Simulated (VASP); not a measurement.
Input of a VASP 6.6.1 run:

File INCAR:

```
SYSTEM = Cl
PREC = Accurate
ENCUT = 520
EDIFF = 1E-8
ISMEAR = -1
SIGMA = 0.05
LREAL = .False.
LASPH = .True.
NELM = 100
ALGO = Normal
ISIF = 2
LWAVE = .False.
LCHARG = .False.
GGA = PE
LEFG = .True.
NBANDS = 10
```

File KPOINTS:

```
Automatic mesh
0
Gamma
  18 18 18
  0 0 0
```

Contents of POSCAR:

```
Cl
1.0
    2.9073588998      0.0000000000      0.0000000000
    0.0000000000      2.9073588998      0.0000000000
    0.0000000000      0.0000000000      2.9073588998
Cl
1
Direct
    0.0000000000      0.0000000000      0.0000000000
```

Potentials or basis: VASP PAW PBE potentials, release 64 (Cl).

Run with:

```sh
$ cat potpaw_PBE.64/Cl/POTCAR > POTCAR
$ mpirun -np 1 vasp_std > vasp.out
```

(1) Predict the pressure.

(2) Estimate the band gap on the k mesh.

Results:

(1) -1.5 GPa.

(2) zero (an odd number of electrons rules out a gap without spin polarisation).

Caveat: an odd number of electrons without spin polarisation forces a metal; a magnetic or distorted state may lie lower.

The VASP run behind this took 21 s of wall time on one MPI rank of Intel Xeon (Emerald Rapids). The host was shared with other jobs.
